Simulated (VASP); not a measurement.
# HF in VASP: single point with PBE+D3(BJ)

Aim: the single point of HF with PBE+D3(BJ).

Program: VASP 6.6.1. These are calculated values, not measurements. Logs are shortened: lines on timing, memory, paths and dates and some standing lists are left out, and cuts for length are marked.

**1. The cell of the first run**

The cell holds a disordered packing, 16 atoms: a = 6.227 Å, b = 5.184 Å, c = 6.414 Å, α = 88.05°, β = 85.64°, γ = 83.32°.

**2. Single point, PBE+D3(BJ)**

INCAR reads:

```
PREC = Accurate
ENCUT = 1010
EDIFF = 1E-6
ISMEAR = -1
SIGMA = 0.02
LREAL = Auto
LASPH = T
NELM = 120
ALGO = Normal
ISIF = 2
LWAVE = F
LCHARG = T
GGA = PE
IVDW = 12
LELF = T
LVHAR = T
NBANDS = 46
GGA_COMPAT = F
```

KPOINTS reads:

```
Automatic mesh
0
Gamma
  1 1 1
```

POSCAR reads:

```
HF
1.0
    6.2140660000      0.3279330000      0.2380690000
    0.3279330000      5.1732720000      0.0907370000
    0.2380690000      0.0907370000      6.4086900000
F H
8 8
Direct
    0.8151255868      0.4580792082      0.4697651366
    0.8772775975      0.8532621097      0.1504870661
    0.0969193261      0.4585864409      0.9789232675
    0.4010406890      0.9963982349      0.7962180192
    0.0405894862      0.0557937374      0.7522090077
    0.7154318171      0.6908063740      0.7864159703
    0.2381678004      0.7895745099      0.3473028041
    0.4942047971      0.3721436546      0.3034439112
    0.6909845307      0.4248143196      0.3925999895
    0.8977261741      0.7634027804      0.0299297281
    0.0461706703      0.3196055879      0.9042890423
    0.5100921998      0.8482312811      0.7846060425
    0.1947168019      0.0103808878      0.7531963685
    0.7612208777      0.5747879481      0.6583439631
    0.1167940263      0.8241849427      0.2619273040
    0.3863841957      0.5266164860      0.3103645676
```

Potentials or basis: VASP PAW PBE potentials, release 64 (F_h, H_h).

Launch:

```
cat potpaw_PBE.64/F_h/POTCAR potpaw_PBE.64/H_h/POTCAR > POTCAR
mpirun -np 1 vasp_gam > vasp.out
```

OUTCAR:

```text
PREC = Accurate
   ENCUT = 1010
   EDIFF = 1E-6
   ISMEAR = -1
   LREAL = Auto
   LASPH = T
   NELM = 120
   ISIF = 2
   GGA = PE
   IVDW = 12
 IVDW          = 12

 ion  position               nearest neighbor table
   1  0.815  0.458  0.470-   9 0.98
   2  0.877  0.853  0.150-  10 0.91
   3  0.097  0.459  0.979-  11 0.97
   4  0.401  0.996  0.796-  12 0.97
   5  0.041  0.056  0.752-  13 0.96
   6  0.715  0.691  0.786-  14 1.04
[... 8 lines left out ...]
  15  0.117  0.824  0.262-   7 0.96
  16  0.386  0.527  0.310-   8 0.98

  Warning from LATTYP: Got some problem with cell dimensions!
  Tried to take original basis but could not verify dimensions!
  LATTYP: Found a triclinic cell.
 ALAT       =     5.1844494830
 B/A-ratio  =     1.5641110399
 C/A-ratio  =     1.2011430188
 COS(alpha) =     0.0142788616
 COS(beta)  =     0.1163355206
 COS(gamma) =     0.6124864511

  Lattice vectors:

 A1 = (  -0.3279330000,  -5.1732720000,  -0.0907370000)
 A2 = (  -0.0898640000,  -5.0825350000,   6.3179530000)
 A3 = (  -6.2140660000,  -0.3279330000,  -0.2380690000)

Analysis of symmetry for initial positions (statically):
=====================================================================
 Subroutine PRICEL returns:
 Original cell was already a primitive cell.

 Routine SETGRP: Setting up the symmetry group for a
 triclinic supercell.

 Subroutine GETGRP returns: Found  1 space group operations
 (whereof  1 operations were pure point group operations)
 out of a pool of  2 trial point group operations.

The static configuration has the point symmetry C_1 .

Analysis of symmetry for dynamics (positions and initial velocities):
=====================================================================
 Subroutine PRICEL returns:
 Original cell was already a primitive cell.

 Routine SETGRP: Setting up the symmetry group for a
 triclinic supercell.

 Subroutine GETGRP returns: Found  1 space group operations
 (whereof  1 operations were pure point group operations)
 out of a pool of  2 trial point group operations.

The dynamic configuration has the point symmetry C_1 .

 Subroutine INISYM returns: Found  1 space group operations
 (whereof  1 operations are pure point group operations),
 and found     1 'primitive' translations

----------------------------------------------------------------------------------------

                                     Primitive cell

  volume of cell :     205.0011

  direct lattice vectors                    reciprocal lattice vectors
     6.214066000  0.327933000  0.238069000     0.161685286 -0.010146380 -0.005862603
     0.327933000  5.173272000  0.090737000    -0.010146380  0.193986001 -0.002369621
     0.238069000  0.090737000  6.408690000    -0.005862603 -0.002369621  0.156289463

  length of vectors
     6.227265303  5.184449483  6.413752222     0.162109379  0.194265624  0.156417331

  position of ions in fractional coordinates (direct lattice)
     0.815125587  0.458079208  0.469765137
     0.877277597  0.853262110  0.150487066
     0.096919326  0.458586441  0.978923268
     0.401040689  0.996398235  0.796218019
     0.040589486  0.055793737  0.752209008
     0.715431817  0.690806374  0.786415970
[... 8 lines left out ...]
     0.116794026  0.824184943  0.261927304
     0.386384196  0.526616486  0.310364568

  ion indices of the primitive-cell ions
   primitive index   ion index
                 1           1
                 2           2
                 3           3
                 4           4
                 5           5
                 6           6
[... 8 lines left out ...]
                15          15
                16          16

----------------------------------------------------------------------------------------

 KPOINTS: Automatic mesh

Automatic generation of k-mesh.
 Grid dimensions read from file:
 generate k-points for:    1    1    1

 Generating k-lattice:

  Cartesian coordinates                     Fractional coordinates (reciprocal lattice)
     0.161685286 -0.010146380 -0.005862603     1.000000000 -0.000000000  0.000000000
    -0.010146380  0.193986001 -0.002369621    -0.000000000  1.000000000  0.000000000
    -0.005862603 -0.002369621  0.156289463     0.000000000  0.000000000  1.000000000

  Length of vectors
     0.162109379  0.194265624  0.156417331

  Shift w.r.t. Gamma in fractional coordinates (k-lattice)
     0.000000000  0.000000000  0.000000000

 Subroutine IBZKPT returns following result:
 ===========================================

 Found      1 irreducible k-points:

 Following reciprocal coordinates:
            Coordinates               Weight
  0.000000  0.000000  0.000000      1.000000
   k-points           NKPTS =      1   k-points in BZ     NKDIM =      1   number of bands    NBANDS=     46
   number of dos      NEDOS =    301   number of ions     NIONS =     16
   total plane-waves  NPLWV = 264600
   dimension x,y,z NGX =    70 NGY =   54 NGZ =   70
   dimension x,y,z NGXF=   140 NGYF=  108 NGZF=  140
   ions per type =               8   8
   NGX,Y,Z   is equivalent  to a cutoff of  18.69, 17.32, 18.14 a.u.
   NGXF,Y,Z  is equivalent  to a cutoff of  37.38, 34.63, 36.29 a.u.
 SYSTEM =  unknown system
   PREC   = accura    normal or accurate (medium, high low for compatibility)
   ISTART =      0    job   : 0-new  1-cont  2-samecut
   ICHARG =      2    charge: 1-file 2-atom 10-const
   ISPIN  =      1    spin polarized calculation?
   LNONCOLLINEAR =      F non collinear calculations
   LSORBIT =      F    spin-orbit coupling
   LASPH  =      T    aspherical Exc in radial PAW
   ENCUT  = 1010.0 eV  74.23 Ry    8.62 a.u.  16.14 13.43 16.62*2*pi/ulx,y,z
   NELM   =    120;   NELMIN=  2; NELMDL= -5     # of ELM steps
   EDIFF  = 0.1E-05   stopping-criterion for ELM
   LREAL  =      T    real-space projection
   EDIFFG = 0.1E-04   stopping-criterion for IOM
   NSW    =      0    number of steps for IOM
   IBRION =     -1    ionic relax: 0-MD 1-quasi-New 2-CG
   NFREE  =      0    steps in history (QN), initial steepest desc. (CG)
   ISIF   =      2    stress and relaxation
   ISYM   =      2    0-nonsym 1-usesym 2-fastsym
   POTIM  = 0.5000    time-step for ionic-motion
   TEBEG  =    0.0;   TEEND  =   0.0 temperature during run
   PSTRESS=    0.0 pullay stress
   NELECT =      64.0000    total number of electrons
   NUPDOWN=      -1.0000    fix difference up-down
   EMIN   =  10.00;   EMAX   =-10.00  energy-range for DOS
   EFERMI =   0.00;   METHOD = LEGACY
   ISMEAR =    -1;   SIGMA  =   0.02  broadening in eV -4-tet -1-fermi 0-gaus
   EFERMI_NEDOS =   21; number of points for ismear=-14 and -15
   IALGO  =     38    algorithm
   IMIX   =      4    mixing-type and parameters
     AMIX     =   0.40;   BMIX     =  1.00
     AMIX_MAG =   1.60;   BMIX_MAG =  1.00
  volume/ion in A,a.u.               =      12.81        86.46
  Fermi-wavevector in a.u.,A,eV,Ry     =   1.110579  2.098690 16.781228  1.233385
  Thomas-Fermi vector in A             =   2.247132
   LORBIT       =      0    0 simple, 1 ext, 2 COOP (PROOUT), +10 PAW based schemes
   GGA     = PE    functional components
   LHFCALC =     F    Hartree Fock is set to
   AEXX    =    0.0000 exact exchange contribution
   IVDW    =    12    specifies the selected vdW correction
   LEPSILON=     F    determine dielectric tensor
   LRPA    =     F    only Hartree local field effects (RPA)
 non-spin polarized calculation
  energy-cutoff  :     1010.00
  volume of cell :      205.00
 maximum number of plane-waves:      7476
 NGX is ok and might be reduce to    70

 number of electron      64.0000000 magnetization

 Free energy of the ion-electron system (eV)
  ---------------------------------------------------
  ext. energy  EPLUGINS =         0.00000000
  ---------------------------------------------------
  free energy    TOTEN  =       -66.17849477 eV

  energy without entropy =      -66.17849477  energy(sigma->0) =      -66.17849477

 E-fermi :  -5.2832     XC(G=0):  -6.5543

 val. band max:       -5.8177528723   @ k =   0.0000   0.0000   0.0000
 cond. band min:       1.2683648639   @ k =   0.0000   0.0000   0.0000
 fundamental gap:      7.0861177363
 Fermi energy:        -5.2831516273

 k-point     1 :       0.0000    0.0000    0.0000
  band No.  band energies     occupation
      1     -27.7982      2.00000
      2     -27.5434      2.00000
      3     -27.4127      2.00000
      4     -27.2145      2.00000
      5     -26.9048      2.00000
      6     -26.5457      2.00000
[... 36 lines left out ...]
     43       8.3151      0.00000
     44       8.6066      0.00000
 [bands above 44 left out]

------------------------ aborting loop because EDIFF is reached ----------------------------------------

 Edisp (eV)   -0.38833

 E8    (eV) :    -0.0767

  FORCE on cell =-STRESS in cart. coord.  units (eV):
  Direction    XX          YY          ZZ          XY          YZ          ZX
  --------------------------------------------------------------------------------------
  -------------------------------------------------------------------------------------
  Total       3.31371     0.17739     0.66621    -1.14134    -0.03188    -0.01821
  in kB      25.89815     1.38639     5.20674    -8.92010    -0.24916    -0.14230
  external pressure =       10.83 kB  Pullay stress =        0.00 kB

 VOLUME and BASIS-vectors are now :
 -----------------------------------------------------------------------------
  energy-cutoff  :     1010.00
  volume of cell :      205.00
      direct lattice vectors                 reciprocal lattice vectors
     6.214066000  0.327933000  0.238069000     0.161685286 -0.010146380 -0.005862603
     0.327933000  5.173272000  0.090737000    -0.010146380  0.193986001 -0.002369621
     0.238069000  0.090737000  6.408690000    -0.005862603 -0.002369621  0.156289463

 POSITION                                       TOTAL-FORCE (eV/Angst)
 -----------------------------------------------------------------------------------
      5.32730      2.67970      3.24620         0.279126     -0.044479      0.209607
      5.76710      4.71550      1.25070         0.018286      1.441644      2.075171
      0.98570      2.49300      6.33830        -0.353899     -0.616457     -0.426199
      3.00840      5.35840      5.28860         0.487710      0.505014      0.230220
      0.44960      0.37020      4.83540        -1.511011      0.607871      0.036394
      4.85950      3.87970      5.27290         0.186647     -0.958749     -0.695395
[... 8 lines left out ...]
      1.05840      4.32580      1.78120        -0.201897     -0.120507      0.107467
      2.64760      2.87920      2.12880         0.146927     -0.211077     -0.034281
 -----------------------------------------------------------------------------------
    total drift:                                0.001086     -0.003108      0.001839

  FREE ENERGIE OF THE ION-ELECTRON SYSTEM (eV)
  ---------------------------------------------------
  free  energy   TOTEN  =       -66.5668236431 eV

  energy  without entropy=      -66.5668236431  energy(sigma->0) =      -66.56682364
```

It took 33 s on 1 thread of Intel Xeon 6975P-C (Granite Rapids), shared host; peak memory 0.49 GiB.

What came out:

```
Free energy                : -66.5668 eV
Pressure                   : 1.1 GPa
Largest force              : 2.527 eV/Å
Dispersion energy per atom : -0.024 eV
```

Forces on the atoms (eV/Å):
```
F    0.279 -0.044  0.210
F    0.018  1.442  2.075
F   -0.354 -0.616 -0.426
F    0.488  0.505  0.230
F   -1.511  0.608  0.036
F    0.187 -0.959 -0.695
F    0.062 -0.162 -0.200
F   -0.277  0.450 -0.034
H   -0.273 -0.099  0.003
H    0.228 -1.245 -1.921
H    0.392  0.297  0.214
H    0.685 -0.327  0.002
H    0.381 -0.235 -0.079
H   -0.249  0.716  0.511
H   -0.202 -0.121  0.107
H    0.147 -0.211 -0.034
```

Caveat: the k points lie up to 1.22 Å⁻¹ apart, too coarse for converged energies, forces and pressures; the atoms stand as in a frame of molecular dynamics.
